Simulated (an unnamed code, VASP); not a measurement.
# One calculation of LiPtSe2, two programs

```xyz
8
Lattice="3.8446 0.0000 0.0000 -1.9223 3.3295 0.0000 0.0000 0.0000 12.4558" Properties=species:S:1:pos:R:3 pbc="T T T"
Li    0.0000    0.0000    3.1139
Li    0.0000    0.0000    9.3418
Pt    0.0000    0.0000    0.0000
Pt    0.0000    0.0000    6.2279
Se    0.0000    2.2197    1.3232
Se    1.9223    1.1098   11.1326
Se    1.9223    1.1098    7.5511
Se    0.0000    2.2197    4.9047
```

Alike in both runs: task single point; functional r2SCAN; k mesh 12 × 12 × 4; occupations gaussian, width 0.1 eV; no spin polarisation.

|  | VASP | unnamed code |
| --- | --- | --- |
| version | VASP 6.6.1 | unnamed code |
| potentials or method | VASP PAW PBE potentials, release 64 (Li_sv, Pt, Se) | scalar-relativistic, plane waves, PAW |
| plane-wave cutoff (eV) | 520 | 500 |
| valence electrons in the cell | 50 | 106 |

|  | VASP | unnamed code | unnamed code less VASP |
| --- | --- | --- | --- |
| gap on the k mesh at the Fermi level (eV) | none | none | - |
| rms of the force components (eV/Å) | 0.035 | 0.044 | +0.0089 |

VASP's potentials were made for PBE, not for r2SCAN. Atom by atom the forces differ by 0.009 eV/Å (rms over components). A gap of «none» marks a metal or a gap that the smearing closes. VASP's potentials hold 50 valence electrons a cell and the unnamed code's 106, so a difference there can come from the potentials and not from the codes.

Neither program's run includes spin-orbit coupling. Noted on VASP's run: the cutoff is under 1.25 times that of the potentials, so the pressure is a little rough.

Time and hardware:

- unnamed code: 8.3 min of wall time on 1 thread of an Arm Neoverse N1, started by `dft run input.yaml --threads 1 --pin off --max-ram 2560MiB --backend cpu --events-out ev --progress --plain --runs-dir out`.

Each time is that of a single run on a shared host, so it is rough. A run may also have computed things that aren't shown. The unnamed code was a development build.
